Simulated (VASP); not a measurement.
# Co (Fd-3m) in VASP: further runs

Co is run at these levels: LDA; tasks: single point.

Program: VASP 6.6.1. These are calculated values, not measurements. Logs are shortened: lines on timing, memory, paths and dates and some standing lists are left out, and cuts for length are marked.

### 1 The cell of the first run

It takes space group Fd-3m (No. 227, cubic). The conventional cell has a = 4.794 Å, b = 4.794 Å, c = 4.794 Å, α = 90.00°, β = 90.00°, γ = 90.00°. Within 2.7 Å of Co (site symmetry -43m) lie 4 Co at 2.08 Å.

### 2 Single point, LDA

The input, INCAR:

```
SYSTEM = Co
ALGO     = Normal         ! electronic algorithm
EDIFF    = 1E-6           ! SCF threshold, eV
ENCUT    = 520            ! plane-wave cutoff, eV
GGA      = CA             ! functional
ISIF     = 2              ! what is computed and relaxed
ISMEAR   = -1             ! smearing method
LASPH    = .TRUE.         ! aspherical terms in the spheres
LCHARG   = .TRUE.         ! write CHGCAR
LELF     = .TRUE.         ! ELF
LREAL    = .FALSE.        ! projectors in reciprocal space
LVHAR    = .TRUE.       
LWAVE    = .FALSE.        ! write WAVECAR
NBANDS   = 16             ! bands
NELM     = 80             ! most SCF steps
PREC     = Accurate       ! precision mode
SIGMA    = 0.1            ! smearing width, eV
```

The input, KPOINTS:

```
k-points
0
G
  11 11 11
  0 0 0
```

The input, POSCAR:

```
Co
1.0
    0.0000000000      2.3969338415      2.3969338415
    2.3969338415      0.0000000000      2.3969338415
    2.3969338415      2.3969338415      0.0000000000
Co
2
Direct
    0.1250000000      0.1250000000      0.1250000000
    0.8750000000      0.8750000000      0.8750000000
```

Potentials or basis: VASP PAW LDA potentials, release 64 (Co).

Launch:

```console
cat potpaw_LDA.64/Co/POTCAR > POTCAR
mpirun -np 1 vasp_std > vasp.out
```

OUTCAR:

```text
SYSTEM = Co
   EDIFF = 1E-6
   ENCUT = 520
   GGA = CA
   ISIF = 2
   ISMEAR = -1
   LASPH = .TRUE.
   LREAL = .FALSE.
   NELM = 80
   PREC = Accurate

 ion  position               nearest neighbor table
   1  0.125  0.125  0.125-   2 2.08   2 2.08   2 2.08   2 2.08
   2  0.875  0.875  0.875-   1 2.08   1 2.08   1 2.08   1 2.08

  LATTYP: Found a face centered cubic cell.
 ALAT       =     4.7938676830

  Lattice vectors:

 A1 = (   0.0000000000,   2.3969338415,   2.3969338415)
 A2 = (   2.3969338415,   0.0000000000,   2.3969338415)
 A3 = (   2.3969338415,   2.3969338415,   0.0000000000)

Analysis of symmetry for initial positions (statically):
=====================================================================
 Subroutine PRICEL returns:
 Original cell was already a primitive cell.

 Routine SETGRP: Setting up the symmetry group for a
 face centered cubic supercell.

 Subroutine GETGRP returns: Found 48 space group operations
 (whereof 12 operations were pure point group operations)
 out of a pool of 48 trial point group operations.

The static configuration has the point symmetry D_3d.
 The point group associated with its full space group is O_h .

Analysis of symmetry for dynamics (positions and initial velocities):
=====================================================================
 Subroutine PRICEL returns:
 Original cell was already a primitive cell.

 Routine SETGRP: Setting up the symmetry group for a
 face centered cubic supercell.

 Subroutine GETGRP returns: Found 48 space group operations
 (whereof 12 operations were pure point group operations)
 out of a pool of 48 trial point group operations.

The dynamic configuration has the point symmetry D_3d.
 The point group associated with its full space group is O_h .

 Subroutine INISYM returns: Found 48 space group operations
 (whereof 12 operations are pure point group operations),
 and found     1 'primitive' translations

----------------------------------------------------------------------------------------

                                     Primitive cell

  volume of cell :      27.5422

  direct lattice vectors                    reciprocal lattice vectors
     0.000000000  2.396933842  2.396933842    -0.208599833  0.208599833  0.208599833
     2.396933842  0.000000000  2.396933842     0.208599833 -0.208599833  0.208599833
     2.396933842  2.396933842  0.000000000     0.208599833  0.208599833 -0.208599833

  length of vectors
     3.389776347  3.389776347  3.389776347     0.361305510  0.361305510  0.361305510

  position of ions in fractional coordinates (direct lattice)
[... 76 lines left out ...]
   LASPH  =      T    aspherical Exc in radial PAW
   ENCUT  =  520.0 eV  38.22 Ry    6.18 a.u.   6.30  6.30  6.30*2*pi/ulx,y,z
   NELM   =     80;   NELMIN=  2; NELMDL= -5     # of ELM steps
   EDIFF  = 0.1E-05   stopping-criterion for ELM
   LREAL  =      F    real-space projection
   EDIFFG = 0.1E-04   stopping-criterion for IOM
   NSW    =      0    number of steps for IOM
   IBRION =     -1    ionic relax: 0-MD 1-quasi-New 2-CG
   NFREE  =      0    steps in history (QN), initial steepest desc. (CG)
   ISIF   =      2    stress and relaxation
   ISYM   =      2    0-nonsym 1-usesym 2-fastsym
   POTIM  = 0.5000    time-step for ionic-motion
   TEBEG  =    0.0;   TEEND  =   0.0 temperature during run
   PSTRESS=    0.0 pullay stress
   NELECT =      18.0000    total number of electrons
   NUPDOWN=      -1.0000    fix difference up-down
   EMIN   =  10.00;   EMAX   =-10.00  energy-range for DOS
   EFERMI =   0.00;   METHOD = LEGACY
   ISMEAR =    -1;   SIGMA  =   0.10  broadening in eV -4-tet -1-fermi 0-gaus
   EFERMI_NEDOS =   21; number of points for ismear=-14 and -15
   IALGO  =     38    algorithm
   IMIX   =      4    mixing-type and parameters
     AMIX     =   0.40;   BMIX     =  1.00
     AMIX_MAG =   1.60;   BMIX_MAG =  1.00
  volume/ion in A,a.u.               =      13.77        92.93
  Fermi-wavevector in a.u.,A,eV,Ry     =   1.420691  2.684717 27.461494  2.018363
  Thomas-Fermi vector in A             =   2.541580
   LORBIT       =      0    0 simple, 1 ext, 2 COOP (PROOUT), +10 PAW based schemes
   GGA     = CA    functional components
   LHFCALC =     F    Hartree Fock is set to
   AEXX    =    0.0000 exact exchange contribution
   IVDW    =     0    specifies the selected vdW correction
   LEPSILON=     F    determine dielectric tensor
   LRPA    =     F    only Hartree local field effects (RPA)
 non-spin polarized calculation
  energy-cutoff  :      520.00
  volume of cell :       27.54
 maximum number of plane-waves:       754
 NGX is ok and might be reduce to    28
   NGX = 13   NGY = 13   NGZ = 13

 number of electron      18.0000008 magnetization

 Free energy of the ion-electron system (eV)
  ---------------------------------------------------
  ext. energy  EPLUGINS =         0.00000000
  ---------------------------------------------------
  free energy    TOTEN  =       -13.63174438 eV

  energy without entropy =      -13.50461376  energy(sigma->0) =      -13.56817907

 E-fermi :   6.9429     XC(G=0): -12.0819

 val. band max:        6.9145154078   @ k =  -0.1818   0.1818   0.0000
 cond. band min:       6.9471811180   @ k =   0.4545   0.1818   0.0000
 fundamental gap:      0.0326657102
 Fermi energy:         6.9428709137

 k-point     1 :       0.0000    0.0000    0.0000
  band No.  band energies     occupation
      1      -0.3340      2.00000
      2       3.5797      2.00000
      3       3.5797      2.00000
      4       3.7962      2.00000
      5       3.7962      2.00000
      6       3.7962      2.00000
[... 433 lines left out ...]
      3       3.6096      2.00000
      4       3.7744      2.00000
      5       4.0742      2.00000
      6       4.5190      2.00000
[... 8 lines left out ...]
     15      20.3646      0.00000
     16      22.9635      0.00000

 [... further k-points ...]
[... 5 lines left out ...]
  --------------------------------------------------------------------------------------
  -------------------------------------------------------------------------------------
  Total       -0.2969301     -0.2969301     -0.2969301      0.0000000     -0.0000000      0.0000000
  in kB      -17.2729585    -17.2729585    -17.2729585      0.0000000     -0.0000000      0.0000000
  external PRESSURE =     -17.2729585 kB  Pullay stress =       0.0000000 kB

 VOLUME and BASIS-vectors are now :
 -----------------------------------------------------------------------------
  energy-cutoff  :      520.00
  volume of cell :       27.54
      direct lattice vectors                 reciprocal lattice vectors
     0.000000000  2.396933842  2.396933842    -0.208599833  0.208599833  0.208599833
     2.396933842  0.000000000  2.396933842     0.208599833 -0.208599833  0.208599833
     2.396933842  2.396933842  0.000000000     0.208599833  0.208599833 -0.208599833

 POSITION                                       TOTAL-FORCE (eV/Angst)
 -----------------------------------------------------------------------------------
      0.59923      0.59923      0.59923         0.000000      0.000000      0.000000
      4.19463      4.19463      4.19463        -0.000000     -0.000000     -0.000000
 -----------------------------------------------------------------------------------
    total drift:                                0.000000      0.000000     -0.000000

  FREE ENERGIE OF THE ION-ELECTRON SYSTEM (eV)
  ---------------------------------------------------
  free  energy   TOTEN  =       -13.6317443757 eV

  energy  without entropy=      -13.5046137624  energy(sigma->0) =      -13.56817907
```

OSZICAR:

```text
N       E                     dE             d eps       ncg     rms          rms(c)
DAV:   1     0.828455092848E+02    0.82846E+02   -0.82933E+03  1792   0.144E+03
DAV:   2    -0.128792493213E+02   -0.95725E+02   -0.86813E+02  1824   0.236E+02
DAV:   3    -0.153576644143E+02   -0.24784E+01   -0.24344E+01  2104   0.540E+01
DAV:   4    -0.153958909340E+02   -0.38227E-01   -0.38218E-01  2496   0.532E+00
DAV:   5    -0.153962858080E+02   -0.39487E-03   -0.39486E-03  2256   0.526E-01    0.121E+01
DAV:   6    -0.143575880140E+02    0.10387E+01   -0.13042E+01  2072   0.675E+01    0.668E+00
DAV:   7    -0.136676455762E+02    0.68994E+00   -0.27372E+00  2152   0.293E+01    0.179E+00
DAV:   8    -0.136370920813E+02    0.30553E-01   -0.25137E-02  2544   0.180E+00    0.644E-01
DAV:   9    -0.136317209790E+02    0.53711E-02   -0.30135E-03  2736   0.731E-01    0.794E-02
DAV:  10    -0.136317413265E+02   -0.20347E-04   -0.10001E-04  1912   0.108E-01    0.313E-02
DAV:  11    -0.136317444784E+02   -0.31519E-05   -0.21100E-06  1992   0.130E-02    0.310E-03
DAV:  12    -0.136317443757E+02    0.10264E-06   -0.32541E-07  1016   0.780E-03
   1 F= -.13631744E+02 E0= -.13568179E+02  d E =-.127131E+00
```

Wall time 26 s (1 thread of AMD EPYC 7R43 (Zen 3), shared host); peak memory 0.11 GiB.

What came out:

| Property | Result |
| --- | --- |
| Free energy | -13.6317 eV |
| Pressure | -1.7 GPa |
| Band gap on the k mesh | zero (band 9 reaches 7.43 eV, above the bottom of band 10 at 6.67 eV) |

Caveat: the run has no spin polarisation. Spin polarisation is off, so any magnetic state and its effect on volume and gap are missing.

[end of part 1 of 2]
